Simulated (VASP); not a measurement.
# CoSn (P6/mmm) in VASP: notebook

CoSn is run at these levels: PBEsol; tasks: single point, relaxation of cell and atoms.

Program: VASP 6.6.1. These are calculated values, not measurements. Logs are shortened: lines on timing, memory, paths and dates and some standing lists are left out, and cuts for length are marked.

## (1) The cell of the first run

The structure is hexagonal, space group P6/mmm (No. 191). The conventional cell has a = 5.246 Å, b = 5.246 Å, c = 4.188 Å, α = 90.00°, β = 90.00°, γ = 120.00°. Co (site symmetry mmm) has 6 Sn at 2.58 to 2.62 Å and 4 Co at 2.62 Å within 3.4 Å. Sn (site symmetry -6m2) has 6 Co at 2.58 Å and 3 Sn at 3.03 Å within 3.4 Å. Sn (site symmetry 6/mmm) has 6 Co at 2.62 Å within 3.5 Å.

## (2) Single point, PBEsol

INCAR

```
SYSTEM = CoSn
PREC = Accurate
ENCUT = 600
EDIFF = 1E-6
ISMEAR = 0
SIGMA = 0.1
LREAL = .False.
LASPH = .True.
NELM = 120
ALGO = Normal
ISIF = 2
LWAVE = .False.
LCHARG = .False.
GGA = PS
NBANDS = 44
GGA_COMPAT = .False.
```

KPOINTS

```
Automatic mesh
0
Gamma
  6 6 4
  0 0 0
```

POSCAR

```
CoSn
1.0
    5.2460399276      0.0000000000      0.0000000000
   -2.6230199638      4.5432038466      0.0000000000
    0.0000000000      0.0000000000      4.1875903000
Co Sn
3 3
Direct
    0.0000000000      0.5000000000      0.0000000000
    0.5000000000      0.5000000000      0.0000000000
    0.5000000000      0.0000000000      0.0000000000
    0.6666666700      0.3333333300      0.5000000000
    0.3333333300      0.6666666700      0.5000000000
    0.0000000000      0.0000000000      0.0000000000
```

Potentials or basis: VASP PAW PBE potentials, release 64 (Co, Sn_d).

On the command line:

```sh
> cat potpaw_PBE.64/Co/POTCAR potpaw_PBE.64/Sn_d/POTCAR > POTCAR
> mpirun -np 1 vasp_std > vasp.out
```

OUTCAR:

```text
SYSTEM = CoSn
   PREC = Accurate
   ENCUT = 600
   EDIFF = 1E-6
   ISMEAR = 0
   LREAL = .False.
   LASPH = .True.
   NELM = 120
   ISIF = 2
   GGA = PS

 ion  position               nearest neighbor table
   1  0.000  0.500  0.000-   4 2.58   5 2.58   4 2.58   5 2.58   2 2.62   2 2.62   6 2.62   6 2.62
                             3 2.62   3 2.62
   2  0.500  0.500  0.000-   4 2.58   5 2.58   4 2.58   5 2.58   1 2.62   1 2.62   6 2.62   3 2.62
                             3 2.62   6 2.62
   3  0.500  0.000  0.000-   4 2.58   5 2.58   4 2.58   5 2.58   6 2.62   6 2.62   1 2.62   2 2.62
                             2 2.62   1 2.62
   4  0.667  0.333  0.500-   1 2.58   1 2.58   3 2.58   3 2.58   2 2.58   2 2.58   5 3.03   5 3.03
                             5 3.03   6 3.68   6 3.68   6 3.68   6 3.68   6 3.68   6 3.68
   5  0.333  0.667  0.500-   1 2.58   1 2.58   3 2.58   3 2.58   2 2.58   2 2.58   4 3.03   4 3.03
                             4 3.03   6 3.68   6 3.68   6 3.68   6 3.68   6 3.68   6 3.68
   6  0.000  0.000  0.000-   3 2.62   3 2.62   1 2.62   1 2.62   2 2.62   2 2.62   5 3.68   4 3.68
                             5 3.68   4 3.68   4 3.68   5 3.68   5 3.68   4 3.68   5 3.68   5 3.68

  LATTYP: Found a hexagonal cell.
 ALAT       =     5.2460399276
 C/A-ratio  =     0.7982383584

  Lattice vectors:

 A1 = (   5.2460399276,   0.0000000000,   0.0000000000)
 A2 = (  -2.6230199638,   4.5432038466,   0.0000000000)
 A3 = (   0.0000000000,   0.0000000000,   4.1875903000)

Analysis of symmetry for initial positions (statically):
=====================================================================
 Subroutine PRICEL returns:
 Original cell was already a primitive cell.

 Routine SETGRP: Setting up the symmetry group for a
 hexagonal supercell.

 Subroutine GETGRP returns: Found 24 space group operations
 (whereof 24 operations were pure point group operations)
 out of a pool of 24 trial point group operations.

The static configuration has the point symmetry D_6h.

Analysis of symmetry for dynamics (positions and initial velocities):
=====================================================================
 Subroutine PRICEL returns:
 Original cell was already a primitive cell.

 Routine SETGRP: Setting up the symmetry group for a
 hexagonal supercell.

 Subroutine GETGRP returns: Found 24 space group operations
 (whereof 24 operations were pure point group operations)
 out of a pool of 24 trial point group operations.

The dynamic configuration has the point symmetry D_6h.

 Subroutine INISYM returns: Found 24 space group operations
 (whereof 24 operations are pure point group operations),
 and found     1 'primitive' translations

----------------------------------------------------------------------------------------

                                     Primitive cell

  volume of cell :      99.8063

  direct lattice vectors                    reciprocal lattice vectors
     5.246039928  0.000000000  0.000000000     0.190619975  0.110054494  0.000000000
    -2.623019964  4.543203847  0.000000000     0.000000000  0.220108988  0.000000000
     0.000000000  0.000000000  4.187590300     0.000000000  0.000000000  0.238800821

  length of vectors
     5.246039928  5.246039928  4.187590300     0.220108988  0.220108988  0.238800821

  position of ions in fractional coordinates (direct lattice)
     0.000000000  0.500000000  0.000000000
     0.500000000  0.500000000  0.000000000
     0.500000000  0.000000000  0.000000000
     0.666666670  0.333333330  0.500000000
     0.333333330  0.666666670  0.500000000
     0.000000000  0.000000000  0.000000000

  ion indices of the primitive-cell ions
   primitive index   ion index
                 1           1
                 2           2
                 3           3
                 4           4
                 5           5
                 6           6

----------------------------------------------------------------------------------------

 KPOINTS: Automatic mesh

Automatic generation of k-mesh.
 Grid dimensions read from file:
 generate k-points for:    6    6    4

 Generating k-lattice:

  Cartesian coordinates                     Fractional coordinates (reciprocal lattice)
     0.031769996  0.018342416  0.000000000     0.166666667  0.000000000  0.000000000
     0.000000000  0.036684831  0.000000000     0.000000000  0.166666667  0.000000000
     0.000000000  0.000000000  0.059700205     0.000000000  0.000000000  0.250000000

  Length of vectors
     0.036684831  0.036684831  0.059700205

  Shift w.r.t. Gamma in fractional coordinates (k-lattice)
     0.000000000  0.000000000  0.000000000

 Subroutine IBZKPT returns following result:
 ===========================================

 Found     21 irreducible k-points:

 Following reciprocal coordinates:
            Coordinates               Weight
  0.000000  0.000000  0.000000      1.000000
  0.166667  0.000000  0.000000      6.000000
  0.333333  0.000000  0.000000      6.000000
  0.500000  0.000000  0.000000      3.000000
  0.166667  0.166667  0.000000      6.000000
  0.333333  0.166667  0.000000     12.000000
[... 13 lines left out ...]
  0.333333  0.166667  0.500000     12.000000
  0.333333  0.333333  0.500000      2.000000
   k-points           NKPTS =     21   k-points in BZ     NKDIM =     21   number of bands    NBANDS=     44
   number of dos      NEDOS =    301   number of ions     NIONS =      6
   total plane-waves  NPLWV =  63504
   dimension x,y,z NGX =    42 NGY =   42 NGZ =   36
   dimension x,y,z NGXF=    84 NGYF=   84 NGZF=   72
   ions per type =               3   3
   NGX,Y,Z   is equivalent  to a cutoff of  13.31, 13.31, 14.29 a.u.
   NGXF,Y,Z  is equivalent  to a cutoff of  26.62, 26.62, 28.58 a.u.
 SYSTEM =  CoSn
   PREC   = accura    normal or accurate (medium, high low for compatibility)
   ISTART =      0    job   : 0-new  1-cont  2-samecut
   ICHARG =      2    charge: 1-file 2-atom 10-const
   ISPIN  =      1    spin polarized calculation?
   LNONCOLLINEAR =      F non collinear calculations
   LSORBIT =      F    spin-orbit coupling
   LASPH  =      T    aspherical Exc in radial PAW
   ENCUT  =  600.0 eV  44.10 Ry    6.64 a.u.  10.48 10.48  8.36*2*pi/ulx,y,z
   NELM   =    120;   NELMIN=  2; NELMDL= -5     # of ELM steps
   EDIFF  = 0.1E-05   stopping-criterion for ELM
   LREAL  =      F    real-space projection
[... 7 lines left out ...]
   TEBEG  =    0.0;   TEEND  =   0.0 temperature during run
   PSTRESS=    0.0 pullay stress
   NELECT =      69.0000    total number of electrons
   NUPDOWN=      -1.0000    fix difference up-down
   EMIN   =  10.00;   EMAX   =-10.00  energy-range for DOS
   EFERMI =   0.00;   METHOD = LEGACY
   ISMEAR =     0;   SIGMA  =   0.10  broadening in eV -4-tet -1-fermi 0-gaus
   EFERMI_NEDOS =   21; number of points for ismear=-14 and -15
   IALGO  =     38    algorithm
   IMIX   =      4    mixing-type and parameters
     AMIX     =   0.40;   BMIX     =  1.00
     AMIX_MAG =   1.60;   BMIX_MAG =  1.00
  volume/ion in A,a.u.               =      16.63       112.25
  Fermi-wavevector in a.u.,A,eV,Ry     =   1.447567  2.735504 28.510312  2.095449
  Thomas-Fermi vector in A             =   2.565507
   LORBIT       =      0    0 simple, 1 ext, 2 COOP (PROOUT), +10 PAW based schemes
   GGA     = PS    functional components
   LHFCALC =     F    Hartree Fock is set to
   AEXX    =    0.0000 exact exchange contribution
   IVDW    =     0    specifies the selected vdW correction
   LEPSILON=     F    determine dielectric tensor
   LRPA    =     F    only Hartree local field effects (RPA)
 non-spin polarized calculation
 Gauss-broadening in eV      SIGMA  =   0.10
  energy-cutoff  :      600.00
  volume of cell :       99.81
 maximum number of plane-waves:      3377
 NGX is ok and might be reduce to    42

 number of electron      69.0000021 magnetization

 Free energy of the ion-electron system (eV)
  ---------------------------------------------------
  ext. energy  EPLUGINS =         0.00000000
  ---------------------------------------------------
  free energy    TOTEN  =       -36.95686347 eV

  energy without entropy =      -36.94115850  energy(sigma->0) =      -36.94901099

 E-fermi :  10.0988     XC(G=0): -12.0198

 val. band max:       10.0942435374   @ k =   0.3333   0.1667   0.2500
 cond. band min:      10.1632474665   @ k =   0.1667   0.1667   0.0000
 fundamental gap:      0.0690039292
 Fermi energy:        10.0988067054

 k-point     1 :       0.0000    0.0000    0.0000
  band No.  band energies     occupation
      1     -11.3484      2.00000
      2     -11.3189      2.00000
      3     -11.3189      2.00000
      4     -11.2428      2.00000
      5     -11.2428      2.00000
      6     -11.2168      2.00000
[... 36 lines left out ...]
     43      16.0154      0.00000
     44      16.6262      0.00000

 k-point     2 :       0.1667    0.0000    0.0000
  band No.  band energies     occupation
      1     -11.3453      2.00000
      2     -11.3405      2.00000
      3     -11.3324      2.00000
      4     -11.2535      2.00000
      5     -11.2483      2.00000
      6     -11.2365      2.00000
[... 36 lines left out ...]
     43      15.1255      0.00000
     44      15.6823      0.00000

 k-point     3 :       0.3333    0.0000    0.0000
  band No.  band energies     occupation
      1     -11.3718      2.00000
      2     -11.3589      2.00000
      3     -11.3387      2.00000
      4     -11.2671      2.00000
      5     -11.2443      2.00000
      6     -11.2433      2.00000
[... 36 lines left out ...]
     43      14.7737      0.00000
     44      15.3905      0.00000

 k-point     4 :       0.5000    0.0000    0.0000
  band No.  band energies     occupation
      1     -11.3844      2.00000
      2     -11.3710      2.00000
      3     -11.3355      2.00000
      4     -11.2724      2.00000
      5     -11.2448      2.00000
      6     -11.2315      2.00000
[... 741 lines left out ...]
     43      15.6596      0.00000
     44      16.6053      0.00000

 k-point    20 :       0.3333    0.1667    0.5000
  band No.  band energies     occupation
      1     -11.4021      2.00000
      2     -11.3381      2.00000
      3     -11.3217      2.00000
      4     -11.2565      2.00000
      5     -11.2417      2.00000
      6     -11.2316      2.00000
[... 36 lines left out ...]
     43      16.2527      0.00000
     44      17.5960      0.00000

 k-point    21 :       0.3333    0.3333    0.5000
  band No.  band energies     occupation
      1     -11.4149      2.00000
      2     -11.3215      2.00000
      3     -11.2974      2.00000
      4     -11.2974      2.00000
      5     -11.2425      2.00000
      6     -11.2316      2.00000
[... 36 lines left out ...]
     43      17.5066      0.00000
     44      19.6732      0.00000

------------------------ aborting loop because EDIFF is reached ----------------------------------------

  FORCE on cell =-STRESS in cart. coord.  units (eV):
  Direction    XX          YY          ZZ          XY          YZ          ZX
  --------------------------------------------------------------------------------------
  -------------------------------------------------------------------------------------
  Total       -1.1240509     -1.1240509     -1.5161958      0.0000000      0.0000000      0.0000000
  in kB      -18.0442378    -18.0442378    -24.3392880      0.0000000      0.0000000      0.0000000
  external PRESSURE =     -20.1425879 kB  Pullay stress =       0.0000000 kB

 VOLUME and BASIS-vectors are now :
 -----------------------------------------------------------------------------
  energy-cutoff  :      600.00
  volume of cell :       99.81
      direct lattice vectors                 reciprocal lattice vectors
     5.246039928  0.000000000  0.000000000     0.190619975  0.110054494  0.000000000
    -2.623019964  4.543203847  0.000000000     0.000000000  0.220108988  0.000000000
     0.000000000  0.000000000  4.187590300     0.000000000  0.000000000  0.238800821

 POSITION                                       TOTAL-FORCE (eV/Angst)
 -----------------------------------------------------------------------------------
     -1.31151      2.27160      0.00000         0.000000      0.000000      0.000000
      1.31151      2.27160      0.00000         0.000000      0.000000      0.000000
      2.62302      0.00000      0.00000         0.000000      0.000000      0.000000
      2.62302      1.51440      2.09380         0.000000      0.000000      0.000000
     -0.00000      3.02880      2.09380        -0.000000      0.000000     -0.000000
      0.00000      0.00000      0.00000         0.000000      0.000000      0.000000
 -----------------------------------------------------------------------------------
    total drift:                                0.000000      0.000000     -0.000000

  FREE ENERGIE OF THE ION-ELECTRON SYSTEM (eV)
  ---------------------------------------------------
  free  energy   TOTEN  =       -36.9568634714 eV

  energy  without entropy=      -36.9411584991  energy(sigma->0) =      -36.94901099
```

It took 2.4 min on 1 thread of Oxide Virtual Turin-like, shared host; peak memory 0.25 GiB.

Results:

| Quantity | Value |
| --- | --- |
| Free energy | -36.9569 eV |
| Pressure | -2.0 GPa |
| Band gap on the k mesh | zero (an odd number of electrons rules out a gap without spin polarisation) |

Caveat: the k points lie up to 0.38 Å⁻¹ apart, too coarse for converged energies and pressures of a metal; the PAW data sets were made with another functional, which shifts forces and pressure a little; spin-orbit coupling is left out, which moves the levels of the heavy elements; the run has no spin polarisation. Spin polarisation is off, so any magnetic state and its effect on volume and gap are missing.

[end of part 1 of 2]

The gap in the log of VASP goes by the Fermi energy; the results here count the filled bands.